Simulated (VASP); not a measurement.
Wanted: the native input for a VASP 6.6.1 run.

```
Task                   : single point
Functional             : r2SCAN
Potentials or basis    : VASP PAW PBE potentials, release 64 (Sr_sv, V_sv, O)
Cutoff                 : 520 eV
k mesh                 : 8 × 8 × 8
Occupations            : tetrahedron
Spin                   : collinear spin, ferromagnetic start
Starting moments       : [0.0, 1.0, 0.0, 0.0, 0.0] μB
Dipole correction      : no
Further INCAR settings : ALGO = Normal; EDIFF = 1e-07; NBANDS = 32
```

Crystal: SrVO3.

```
Sr V O
1.0
     3.84038    0.00000    0.00000
     0.00000    3.84038    0.00000
     0.00000    0.00000    3.84038
Sr V O
1 1 3
Direct
  0.50000 0.50000 0.50000
  0.00000 0.00000 0.00000
  0.50000 0.00000 0.00000
  0.00000 0.50000 0.00000
  0.00000 0.00000 0.50000
```

These files were run (other wordings do the same):

POSCAR

```
SrVO3
1.0
    3.8403766576      0.0000000000      0.0000000000
    0.0000000000      3.8403766576      0.0000000000
    0.0000000000      0.0000000000      3.8403766576
Sr V O
1 1 3
Direct
    0.5000000000      0.5000000000      0.5000000000
    0.0000000000      0.0000000000      0.0000000000
    0.5000000000      0.0000000000      0.0000000000
    0.0000000000      0.5000000000      0.0000000000
    0.0000000000      0.0000000000      0.5000000000
```

INCAR.step1

```
  PREC = Accurate
  ENCUT = 520
  ISMEAR = -4
  SIGMA = 0.1
  LREAL = F
  LASPH = T
  NELM = 150
  ISPIN = 2
  MAGMOM = 0 1 0 0 0
  LMAXMIX = 4
  NBANDS = 32
  GGA = PE
  ALGO = Normal
  EDIFF = 1E-4
  LWAVE = T
  LCHARG = F
```

INCAR.step2

```
  PREC = Accurate
  ENCUT = 520
  EDIFF = 1E-7
  ISMEAR = -4
  SIGMA = 0.1
  LREAL = F
  LASPH = T
  NELM = 150
  ALGO = Normal
  ISIF = 2
  LWAVE = F
  LCHARG = F
  ISPIN = 2
  MAGMOM = 0 1 0 0 0
  LORBIT = 11
  LMAXMIX = 4
  METAGGA = R2SCAN
  LMIXTAU = T
  NBANDS = 32
  ISTART = 1
```

KPOINTS

```
Automatic mesh
0
Gamma
  8 8 8
```

Potentials or basis: VASP PAW PBE potentials, release 64 (Sr_sv, V_sv, O).

Launch:

```console
$ cat potpaw_PBE.64/Sr_sv/POTCAR potpaw_PBE.64/V_sv/POTCAR potpaw_PBE.64/O/POTCAR > POTCAR
$ cp INCAR.step1 INCAR
$ mpirun -np 1 vasp_std > vasp.out
$ cp INCAR.step2 INCAR
$ mpirun -np 1 vasp_std > vasp.out
```

Results of the run:

| Quantity | Value |
| --- | --- |
| Pressure | -0.8 GPa |
| Net moment | 0.00 μB per cell |
| Valence electrons inside the program's atomic spheres | Sr 8.09; V 11.52; O 5.08 |

Caveat: the moments typed at the start vanished in this run; the PAW data sets were made with another functional, which shifts forces and pressure a little; tetrahedron occupations give inexact forces and stress in metals.

It took 4.4 min on 1 thread of Intel(R) Xeon(R) 6975P-C (Granite Rapids) (shared host), peak memory 0.27 GiB.
